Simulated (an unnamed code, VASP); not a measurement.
**One calculation of P, two programs**

The input INCAR:

```
SYSTEM = P
  PREC = Accurate
  ENCUT = 600
  EDIFF = 1E-6
  ISMEAR = 0
  SIGMA = 0.1
  LREAL = .False.
  LASPH = .True.
  NELM = 100
  ALGO = Normal
  ISIF = 3
  LWAVE = .False.
  LCHARG = .False.
  GGA = PE
  IBRION = 2
  NSW = 90
  EDIFFG = -0.04
```

KPOINTS

```
Automatic mesh
0
Gamma
  6 6 1
  0 0 0
```

Contents of POSCAR:

```
P
1.0
    3.4946063900      0.0000000000      0.0000000000
   -1.7473031900      3.0264179100      0.0000000000
    0.0000000000      0.0000000000     17.1199899600
P
12
Direct
    0.0000000000      0.0000000000      0.1875000000
    0.0000000000      0.0000000000      0.6875000000
    0.0000000000      0.0000000000      0.3125000000
    0.0000000000      0.0000000000      0.8125000000
    0.3333333300      0.6666666700      0.5208299800
    0.6666666700      0.3333333300      0.0208299800
    0.3333333300      0.6666666700      0.9791700200
    0.6666666700      0.3333333300      0.4791700200
    0.3333333300      0.6666666700      0.6458299800
    0.6666666700      0.3333333300      0.1458299800
    0.3333333300      0.6666666700      0.8541700200
    0.6666666700      0.3333333300      0.3541700200
```

Input for the unnamed code:

```yaml
crystal:
  lattice:
    - [3.49460639, 0.0, 0.0]
    - [-1.74730319, 3.02641791, 0.0]
    - [0.0, 0.0, 17.11998996]
  atoms:
    - { symbol: P, position: [0.0, 0.0, 0.1875] }
    - { symbol: P, position: [0.0, 0.0, 0.6875] }
    - { symbol: P, position: [0.0, 0.0, 0.3125] }
    - { symbol: P, position: [0.0, 0.0, 0.8125] }
    - { symbol: P, position: [0.33333333, 0.66666667, 0.52082998] }
    - { symbol: P, position: [0.66666667, 0.33333333, 0.02082998] }
    - { symbol: P, position: [0.33333333, 0.66666667, 0.97917002] }
    - { symbol: P, position: [0.66666667, 0.33333333, 0.47917002] }
    - { symbol: P, position: [0.33333333, 0.66666667, 0.64582998] }
    - { symbol: P, position: [0.66666667, 0.33333333, 0.14582998] }
    - { symbol: P, position: [0.33333333, 0.66666667, 0.85417002] }
    - { symbol: P, position: [0.66666667, 0.33333333, 0.35417002] }
basis:
  ecutwfc: 420
kpoints:
  mp_grid: { grid: [6, 6, 1] }
hamiltonian:
  xc: pbe
scf:
  occupations: { method: gaussian, width: 0.1 }
  lower_state_search: "off"
output:
  forces: true
  stress: true
  eigenvalues: true
relax:
  adjacent_minimum: "off"
  f_tol: 0.04
  max_steps: 70
  cell: { stress_tol: 0.4 }
```

Alike in both runs: task relaxation of cell and atoms; functional PBE; k mesh 6 × 6 × 1; occupations gaussian, width 0.1 eV; no spin polarisation.

```csv
,VASP,unnamed code
version,VASP 6.6.1,unnamed code
potentials or method,"VASP PAW PBE potentials, release 64 (P), cutoff 600 eV","scalar-relativistic, plane waves, PAW"
valence electrons in the cell,60,60
```

The unnamed code gave:

| Item | Value |
| --- | --- |
| gap on the k mesh at the Fermi level, each at its own relaxed structure (eV) | 1.44 |
| relaxed volume (Å³/atom) | 26.91 |
| relaxed cell length with the largest relative difference (Å) | 34.462 |

**Question.** Which values does VASP return?

**Answer.** gap on the k mesh at the Fermi level, each at its own relaxed structure (eV): 0.97; relaxed volume (Å³/atom): 24.53; relaxed cell length with the largest relative difference (Å): 31.421.

One of these differences is far larger than is usual between the two programs; its cause wasn't traced.

Noted on VASP's run: the volume moved by over 15 %.

Run times:

- unnamed code: 194 s of wall time on 1 thread of an Arm Neoverse V1, started by `dft run input.yaml --threads 1 --pin off --max-ram 2560MiB --backend cpu --events-out ev --progress --plain --runs-dir out`.

Each time is that of a single run on a shared host, so it is rough. The unnamed code's time covers its whole relaxation, of 36 steps. The unnamed code was a development build.
